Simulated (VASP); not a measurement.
# TiB2 (P6/mmm) in VASP: notebook

The runs below take TiB2 through single point, with PBE.

Everything below comes from runs of VASP 6.6.1. Logs are shortened: lines on timing, memory, paths and dates and some standing lists are left out, and cuts for length are marked.

## Step 1: The cell of the first run

The structure is hexagonal, space group P6/mmm (No. 191). Conventional cell: a = 3.029 Å, b = 3.029 Å, c = 3.228 Å, α = 90.00°, β = 90.00°, γ = 120.00°. Ti (site symmetry 6/mmm) has 12 B at 2.38 Å and 6 Ti at 3.03 Å within 3.1 Å. Within 2.4 Å of B (site symmetry -6m2) lie 3 B at 1.75 Å and 6 Ti at 2.38 Å.

## Step 2: Single point, PBE

The input, INCAR:

```
SYSTEM = TiB2
PREC     = Accurate       ! precision mode
ENCUT    = 500            ! plane-wave cutoff, eV
EDIFF    = 1E-6           ! SCF threshold, eV
ISMEAR   = 0              ! smearing method
SIGMA    = 0.1            ! smearing width, eV
LREAL    = .FALSE.        ! projectors in reciprocal space
LASPH    = .TRUE.         ! aspherical terms in the spheres
NELM     = 120            ! most SCF steps
ALGO     = Normal         ! electronic algorithm
ISIF     = 2              ! what is computed and relaxed
LWAVE    = .FALSE.        ! write WAVECAR
LCHARG   = .FALSE.        ! write CHGCAR
GGA      = PE             ! functional
NBANDS   = 16             ! bands
GGA_COMPAT= .FALSE.
```

The input, KPOINTS:

```
Automatic mesh
0
G
  9 9 6
  0 0 0
```

The input, POSCAR:

```
TiB2
1.0
    3.0292000000      0.0000000000      0.0000000000
   -1.5146000000      2.6233641531      0.0000000000
    0.0000000000      0.0000000000      3.2284000000
Ti B
1 2
Direct
    0.0000000000      0.0000000000      0.0000000000
    0.3333333333      0.6666666667      0.5000000000
    0.6666666667      0.3333333333      0.5000000000
```

Potentials or basis: VASP PAW PBE potentials, release 64 (Ti_sv, B).

Started as:

```console
cat potpaw_PBE.64/Ti_sv/POTCAR potpaw_PBE.64/B/POTCAR > POTCAR
mpirun -np 1 vasp_std > vasp.out
```

OUTCAR:

```text
SYSTEM = TiB2
   PREC = Accurate
   ENCUT = 500
   EDIFF = 1E-6
   ISMEAR = 0
   LREAL = .FALSE.
   LASPH = .TRUE.
   NELM = 120
   ISIF = 2
   GGA = PE

 ion  position               nearest neighbor table
   1  0.000  0.000  0.000-   2 2.38   3 2.38   2 2.38   3 2.38   2 2.38   2 2.38   3 2.38   3 2.38
                             3 2.38   3 2.38   2 2.38   2 2.38
   2  0.333  0.667  0.500-   3 1.75   3 1.75   3 1.75   1 2.38   1 2.38   1 2.38   1 2.38   1 2.38
                             1 2.38
   3  0.667  0.333  0.500-   2 1.75   2 1.75   2 1.75   1 2.38   1 2.38   1 2.38   1 2.38   1 2.38
                             1 2.38

  LATTYP: Found a hexagonal cell.
 ALAT       =     3.0292000000
 C/A-ratio  =     1.0657599366

  Lattice vectors:

 A1 = (   3.0292000000,   0.0000000000,   0.0000000000)
 A2 = (  -1.5146000000,   2.6233641531,   0.0000000000)
 A3 = (   0.0000000000,   0.0000000000,   3.2284000000)

Analysis of symmetry for initial positions (statically):
=====================================================================
 Subroutine PRICEL returns:
 Original cell was already a primitive cell.

 Routine SETGRP: Setting up the symmetry group for a
 hexagonal supercell.

 Subroutine GETGRP returns: Found 24 space group operations
 (whereof 24 operations were pure point group operations)
 out of a pool of 24 trial point group operations.

The static configuration has the point symmetry D_6h.

Analysis of symmetry for dynamics (positions and initial velocities):
=====================================================================
 Subroutine PRICEL returns:
 Original cell was already a primitive cell.

 Routine SETGRP: Setting up the symmetry group for a
 hexagonal supercell.

 Subroutine GETGRP returns: Found 24 space group operations
 (whereof 24 operations were pure point group operations)
 out of a pool of 24 trial point group operations.

The dynamic configuration has the point symmetry D_6h.

 Subroutine INISYM returns: Found 24 space group operations
 (whereof 24 operations are pure point group operations),
 and found     1 'primitive' translations

----------------------------------------------------------------------------------------

                                     Primitive cell

  volume of cell :      25.6551

  direct lattice vectors                    reciprocal lattice vectors
     3.029200000  0.000000000  0.000000000     0.330120164  0.190594965  0.000000000
    -1.514600000  2.623364153  0.000000000     0.000000000  0.381189931  0.000000000
     0.000000000  0.000000000  3.228400000     0.000000000  0.000000000  0.309750960

  length of vectors
     3.029200000  3.029200000  3.228400000     0.381189931  0.381189931  0.309750960

  position of ions in fractional coordinates (direct lattice)
     0.000000000  0.000000000  0.000000000
     0.333333333  0.666666667  0.500000000
     0.666666667  0.333333333  0.500000000

  ion indices of the primitive-cell ions
   primitive index   ion index
                 1           1
                 2           2
                 3           3

----------------------------------------------------------------------------------------

 KPOINTS: Automatic mesh

Automatic generation of k-mesh.
 Grid dimensions read from file:
 generate k-points for:    9    9    6

 Generating k-lattice:

  Cartesian coordinates                     Fractional coordinates (reciprocal lattice)
     0.036680018  0.021177218  0.000000000     0.111111111  0.000000000  0.000000000
     0.000000000  0.042354437  0.000000000     0.000000000  0.111111111  0.000000000
     0.000000000  0.000000000  0.051625160     0.000000000  0.000000000  0.166666667

  Length of vectors
     0.042354437  0.042354437  0.051625160

  Shift w.r.t. Gamma in fractional coordinates (k-lattice)
     0.000000000  0.000000000  0.000000000

 Subroutine IBZKPT returns following result:
 ===========================================

 Found     48 irreducible k-points:

 Following reciprocal coordinates:
            Coordinates               Weight
  0.000000  0.000000  0.000000      1.000000
  0.111111 -0.000000  0.000000      6.000000
  0.222222 -0.000000  0.000000      6.000000
  0.333333  0.000000  0.000000      6.000000
  0.444444 -0.000000  0.000000      6.000000
  0.111111  0.111111  0.000000      6.000000
[... 16 lines left out ...]
  0.333333  0.222222  0.166667     24.000000
  0.333333  0.333333  0.166667      4.000000
 [... further k-points ...]
   k-points           NKPTS =     48   k-points in BZ     NKDIM =     48   number of bands    NBANDS=     16
   number of dos      NEDOS =    301   number of ions     NIONS =      3
   total plane-waves  NPLWV =  13824
   dimension x,y,z NGX =    24 NGY =   24 NGZ =   24
   dimension x,y,z NGXF=    48 NGYF=   48 NGZF=   48
   ions per type =               1   2
   NGX,Y,Z   is equivalent  to a cutoff of  13.17, 13.17, 12.36 a.u.
   NGXF,Y,Z  is equivalent  to a cutoff of  26.34, 26.34, 24.72 a.u.
 SYSTEM =  TiB2
   PREC   = accura    normal or accurate (medium, high low for compatibility)
   ISTART =      0    job   : 0-new  1-cont  2-samecut
   ICHARG =      2    charge: 1-file 2-atom 10-const
   ISPIN  =      1    spin polarized calculation?
   LNONCOLLINEAR =      F non collinear calculations
   LSORBIT =      F    spin-orbit coupling
   LASPH  =      T    aspherical Exc in radial PAW
   ENCUT  =  500.0 eV  36.75 Ry    6.06 a.u.   5.52  5.52  5.89*2*pi/ulx,y,z
   NELM   =    120;   NELMIN=  2; NELMDL= -5     # of ELM steps
   EDIFF  = 0.1E-05   stopping-criterion for ELM
   LREAL  =      F    real-space projection
   EDIFFG = 0.1E-04   stopping-criterion for IOM
   NSW    =      0    number of steps for IOM
   IBRION =     -1    ionic relax: 0-MD 1-quasi-New 2-CG
   NFREE  =      0    steps in history (QN), initial steepest desc. (CG)
   ISIF   =      2    stress and relaxation
   ISYM   =      2    0-nonsym 1-usesym 2-fastsym
   POTIM  = 0.5000    time-step for ionic-motion
   TEBEG  =    0.0;   TEEND  =   0.0 temperature during run
   PSTRESS=    0.0 pullay stress
   NELECT =      18.0000    total number of electrons
   NUPDOWN=      -1.0000    fix difference up-down
   EMIN   =  10.00;   EMAX   =-10.00  energy-range for DOS
   EFERMI =   0.00;   METHOD = LEGACY
   ISMEAR =     0;   SIGMA  =   0.10  broadening in eV -4-tet -1-fermi 0-gaus
   EFERMI_NEDOS =   21; number of points for ismear=-14 and -15
   IALGO  =     38    algorithm
   IMIX   =      4    mixing-type and parameters
     AMIX     =   0.40;   BMIX     =  1.00
     AMIX_MAG =   1.60;   BMIX_MAG =  1.00
  volume/ion in A,a.u.               =       8.55        57.71
  Fermi-wavevector in a.u.,A,eV,Ry     =   1.454703  2.748990 28.792122  2.116161
  Thomas-Fermi vector in A             =   2.571823
   LORBIT       =      0    0 simple, 1 ext, 2 COOP (PROOUT), +10 PAW based schemes
   GGA     = PE    functional components
   LHFCALC =     F    Hartree Fock is set to
   AEXX    =    0.0000 exact exchange contribution
   IVDW    =     0    specifies the selected vdW correction
   LEPSILON=     F    determine dielectric tensor
   LRPA    =     F    only Hartree local field effects (RPA)
 non-spin polarized calculation
 Gauss-broadening in eV      SIGMA  =   0.10
  energy-cutoff  :      500.00
  volume of cell :       25.66
 maximum number of plane-waves:       678
 NGX is ok and might be reduce to    24

 number of electron      18.0000002 magnetization

 Free energy of the ion-electron system (eV)
  ---------------------------------------------------
  ext. energy  EPLUGINS =         0.00000000
  ---------------------------------------------------
  free energy    TOTEN  =       -24.42896034 eV

  energy without entropy =      -24.42820861  energy(sigma->0) =      -24.42858447

 E-fermi :  10.0560     XC(G=0): -12.7687

 val. band max:        9.9150776670   @ k =   0.1111  -0.0000   0.5000
 cond. band min:      10.1237681495   @ k =   0.2222   0.2222   0.0000
 fundamental gap:      0.2086904825
 Fermi energy:        10.0560090961

 k-point     1 :       0.0000    0.0000    0.0000
  band No.  band energies     occupation
      1     -46.9574      2.00000
      2     -23.3103      2.00000
      3     -22.9935      2.00000
      4     -22.9935      2.00000
      5      -3.5090      2.00000
      6       7.3981      2.00000
[... 8 lines left out ...]
     15      15.7672      0.00000
     16      16.9201      0.00000

 k-point     2 :       0.1111   -0.0000    0.0000
  band No.  band energies     occupation
      1     -46.9510      2.00000
      2     -23.3022      2.00000
      3     -23.0420      2.00000
      4     -23.0045      2.00000
      5      -3.2722      2.00000
      6       6.7346      2.00000
[... 8 lines left out ...]
     15      17.0547      0.00000
     16      17.6797      0.00000

 k-point     3 :       0.2222   -0.0000    0.0000
  band No.  band energies     occupation
      1     -46.9349      2.00000
      2     -23.2818      2.00000
      3     -23.1632      2.00000
      4     -23.0322      2.00000
      5      -2.5851      2.00000
      6       5.1852      2.00000
[... 8 lines left out ...]
     15      17.6071      0.00000
     16      19.2019      0.00000

 k-point     4 :       0.3333    0.0000    0.0000
  band No.  band energies     occupation
      1     -46.9166      2.00000
      2     -23.2986      2.00000
      3     -23.2585      2.00000
      4     -23.0636      2.00000
      5      -1.5057      2.00000
      6       3.3567      2.00000
[... 8 lines left out ...]
     15      17.3532      0.00000
     16      18.9200      0.00000
[... 324 lines left out ...]
 k-point    22 :       0.2222    0.2222    0.1667
  band No.  band energies     occupation
      1     -46.9051      2.00000
      2     -23.3001      2.00000
      3     -23.2905      2.00000
      4     -23.1257      2.00000
      5      -0.7003      2.00000
      6       3.4052      2.00000
[... 8 lines left out ...]
     15      19.7769      0.00000
     16      20.0186      0.00000

 k-point    23 :       0.3333    0.2222    0.1667
  band No.  band energies     occupation
      1     -46.8959      2.00000
      2     -23.3274      2.00000
      3     -23.2801      2.00000
      4     -23.1781      2.00000
      5       0.5483      2.00000
      6       2.0816      2.00000
[... 8 lines left out ...]
     15      19.9589      0.00000
     16      20.3441      0.00000

 k-point    24 :       0.3333    0.3333    0.1667
  band No.  band energies     occupation
      1     -46.8927      2.00000
      2     -23.2757      2.00000
      3     -23.2673      2.00000
      4     -23.2673      2.00000
      5       1.6215      2.00000
      6       1.6215      2.00000
[... 8 lines left out ...]
     15      20.4313      0.00000
     16      20.6939      0.00000

 [... further k-points ...]

------------------------ aborting loop because EDIFF is reached ----------------------------------------

  FORCE on cell =-STRESS in cart. coord.  units (eV):
  Direction    XX          YY          ZZ          XY          YZ          ZX
  --------------------------------------------------------------------------------------
  -------------------------------------------------------------------------------------
  Total        0.1498689      0.1498689     -0.0869703      0.0000000     -0.0000000      0.0000000
  in kB        9.3594028      9.3594028     -5.4313462      0.0000000     -0.0000000      0.0000000
  external PRESSURE =       4.4291531 kB  Pullay stress =       0.0000000 kB

 VOLUME and BASIS-vectors are now :
 -----------------------------------------------------------------------------
  energy-cutoff  :      500.00
  volume of cell :       25.66
      direct lattice vectors                 reciprocal lattice vectors
     3.029200000  0.000000000  0.000000000     0.330120164  0.190594965  0.000000000
    -1.514600000  2.623364153  0.000000000     0.000000000  0.381189931  0.000000000
     0.000000000  0.000000000  3.228400000     0.000000000  0.000000000  0.309750960

 POSITION                                       TOTAL-FORCE (eV/Angst)
 -----------------------------------------------------------------------------------
      0.00000      0.00000      0.00000         0.000000      0.000000      0.000000
     -0.00000      1.74891      1.61420         0.000000     -0.000000     -0.000000
      1.51460      0.87445      1.61420        -0.000000      0.000000      0.000000
 -----------------------------------------------------------------------------------
    total drift:                               -0.000000      0.000000      0.000000

  FREE ENERGIE OF THE ION-ELECTRON SYSTEM (eV)
  ---------------------------------------------------
  free  energy   TOTEN  =       -24.4289603378 eV

  energy  without entropy=      -24.4282086062  energy(sigma->0) =      -24.42858447
```

It took 23 s on 1 thread of Intel Xeon 8481C, shared host; peak memory 0.15 GiB.

Results:

| Property | Result |
| --- | --- |
| Free energy | -24.4290 eV |
| Pressure | 0.4 GPa |
| Band gap on the k mesh | zero (bands 9 and 10 overlap by 0.36 eV) |

## Step 3: Single point, PBE

The input, INCAR:

```
SYSTEM = TiB2
PREC = Accurate
ENCUT = 500
EDIFF = 1E-6
ISMEAR = 0
SIGMA = 0.1
LREAL = .False.
LASPH = .True.
NELM = 120
ALGO = Normal
ISIF = 2
LWAVE = .False.
LCHARG = .False.
GGA = PE
NBANDS = 16
GGA_COMPAT = .False.
```

The input, KPOINTS:

```
regular mesh
0
Gamma
  12 12 10
  0 0 0
```

POSCAR is that of step 2.

Potentials or basis: VASP PAW PBE potentials, release 64 (Ti_sv, B).

Started as:

```console
cat potpaw_PBE.64/Ti_sv/POTCAR potpaw_PBE.64/B/POTCAR > POTCAR
mpirun -np 1 vasp_std > vasp.out
```

Run time: 24 s. Hardware: 1 thread of Intel Xeon 8481C, shared host; peak memory 0.17 GiB.

The run converged. Its results:

- Free energy: -24.4300 eV
- Pressure: 0.5 GPa
- Band gap on the k mesh: zero (bands 9 and 10 overlap by 0.57 eV)

Stress tensor (GPa, compression positive):
```
 0.73  0.00  0.00
 0.00  0.73  0.00
 0.00  0.00 -0.10
```

Levels at points of the mesh, in eV from the Fermi level:
| k point | band 5 | band 6 | band 7 | band 8 | band 9 | band 10 | band 11 | band 12 | band 13 | band 14 |
| --- | --- | --- | --- | --- | --- | --- | --- | --- | --- | --- |
| (0.00, 0.00, 0.00) | -13.53 | -2.62 | -2.62 | -2.35 | -2.14 | 1.87 | 1.87 | 3.63 | 3.63 | 5.75 |
| (0.50, 0.00, 0.00) | -9.39 | -9.26 | -3.29 | -3.24 | -2.28 | 1.31 | 2.72 | 3.19 | 3.34 | 7.42 |
| (0.00, 0.00, 0.50) | -11.61 | -7.63 | -0.57 | -0.57 | -0.20 | -0.20 | 0.41 | 0.41 | 1.62 | 6.54 |
| (0.50, 0.00, 0.50) | -9.77 | -7.57 | -4.66 | -3.84 | -3.17 | 2.46 | 2.90 | 4.44 | 4.55 | 5.34 |

The gap in the log of VASP goes by the Fermi energy; the results here count the filled bands.